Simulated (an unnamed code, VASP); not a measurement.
## Two plane-wave programs on GaN

```
Ga N
1.0
     2.23423    2.23423    0.00000
    -2.23423    2.23423    0.00000
     0.00000    2.23423    2.23423
Ga N
1 1
Direct
  0.00000 0.00000 0.00000
  0.25000 0.75000 0.50000
```

Alike in both runs: task single point; functional r2SCAN; k mesh 10 × 10 × 10; no spin polarisation.

|  | VASP | unnamed code |
| --- | --- | --- |
| version | VASP 6.6.1 | unnamed code |
| potentials or method | VASP PAW PBE potentials, release 64 (Ga_d, N_h) | PAW with the unnamed code's default frozen-core files, scalar-relativistic |
| plane-wave cutoff (eV) | 1460 | 500 |
| occupations | gaussian, width 0.01 eV | fixed |
| valence electrons in the cell | 18 | 18 |

The unnamed code gave:

* gap on the k mesh at the Fermi level (eV): 2.30
* pressure (GPa): 4.0

Problem. Which values does VASP return?

Solution. gap on the k mesh at the Fermi level (eV): 2.29; pressure (GPa): 5.1.

VASP's potentials were made for PBE, not for r2SCAN.

How long it took:

|  | VASP | unnamed code |
| --- | --- | --- |
| wall time | not given | 3.3 s |
| run on | 1 core | 1 thread |
| processor | AMD EPYC 7R13 (Zen 3) | Intel Xeon at 2.3 GHz |
| launch command | `mpirun -np 1 vasp_std > vasp.out` | `dft run input.yaml --threads 1 --pin off --max-ram 3072MiB --backend cpu --events-out ev --progress --plain --runs-dir out` |

Each run was timed once on a host shared with other jobs, which can slow it. A time includes anything else that the run computed. The unnamed code was a development build. These times show the scale of the cost.
